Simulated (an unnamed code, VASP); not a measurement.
# Two plane-wave programs on HfW16S32Cl4

```
CELL_PARAMETERS angstrom
12.61200 0.00000 0.00000
-6.30600 10.92231 0.00000
0.00000 0.00000 18.64000
ATOMIC_POSITIONS crystal
W 0.00098 0.00066 0.21623
W 0.00095 0.25057 0.21621
W 0.00097 0.50050 0.21624
W 0.00090 0.75054 0.21656
W 0.25094 0.00057 0.21654
W 0.25085 0.25053 0.21624
W 0.25085 0.50050 0.21623
W 0.25093 0.75055 0.21654
W 0.50096 0.00056 0.21654
W 0.50097 0.25061 0.21657
W 0.50073 0.50045 0.21664
W 0.50097 0.75054 0.21656
W 0.75101 0.00066 0.21624
W 0.75101 0.25054 0.21624
W 0.75106 0.50046 0.21665
W 0.75105 0.75078 0.21664
S 0.16750 0.08399 0.30085
S 0.16773 0.08379 0.13184
S 0.16753 0.33385 0.30075
S 0.16763 0.33390 0.13170
S 0.16751 0.58369 0.30085
S 0.16772 0.58412 0.13185
S 0.16756 0.83387 0.30108
S 0.16757 0.83388 0.13209
S 0.41764 0.08395 0.30108
S 0.41764 0.08393 0.13209
S 0.41704 0.33359 0.30084
S 0.41780 0.33403 0.13197
S 0.41704 0.58364 0.30084
S 0.41780 0.58395 0.13197
S 0.41764 0.83386 0.30108
S 0.41763 0.83387 0.13209
S 0.66783 0.08400 0.30085
S 0.66740 0.08379 0.13186
S 0.66787 0.33359 0.30085
S 0.66757 0.33404 0.13198
S 0.66760 0.58390 0.30111
S 0.66762 0.58390 0.13232
S 0.66787 0.83446 0.30085
S 0.66756 0.83371 0.13197
S 0.91767 0.08399 0.30075
S 0.91760 0.08388 0.13170
S 0.91766 0.33386 0.30076
S 0.91760 0.33390 0.13171
S 0.91793 0.58365 0.30085
S 0.91747 0.58395 0.13197
S 0.91793 0.83448 0.30083
S 0.91747 0.83370 0.13197
Hf 0.66738 0.58405 0.50811
Cl 0.86965 0.68587 0.47119
Cl 0.56692 0.38164 0.47143
Cl 0.56505 0.68413 0.47147
Cl 0.66796 0.58449 0.63196
```

Alike in both runs: task single point; functional PBE; dispersion D3(BJ); k mesh 1 × 1 × 1; occupations gaussian, width 0.03 eV; no spin polarisation.

```csv
,VASP,unnamed code
version,VASP 6.6.1,unnamed code
potentials or method,"VASP PAW PBE potentials, release 64 (W_sv, S, Hf_pv, Cl)","scalar-relativistic, plane waves, PAW"
plane-wave cutoff (eV),400,420
valence electrons in the cell,454,470
```

```tsv
	VASP	unnamed code	unnamed code less VASP
gap on the k mesh at the Fermi level (eV)	2.41	2.40	-0.007
rms of the force components (eV/Å)	0.016	0.001	-0.0143
```

VASP's potentials hold 454 valence electrons a cell and the unnamed code's 470, so a difference there can come from the potentials and not from the codes. The unnamed code's warnings: vacuum density over bound.

Spin-orbit coupling is off throughout.

Cost of the runs:

|  | VASP | unnamed code |
| --- | --- | --- |
| wall time | not given | 13 s |
| run on | 1 core | 8 threads |
| processor | AMD EPYC 7R43 (Zen 3) | Intel Xeon Platinum 8488C (Sapphire Rapids) |
| launch command | `mpirun -np 1 vasp_gam > vasp.out` | `dft run input.yaml --threads 8 --pin off --max-ram 15360MiB --backend cpu --events-out ev --progress --plain --runs-dir out` |

Each run was timed once on a shared host, so it is rough. A time includes anything else that the run computed. The unnamed code was a development build.
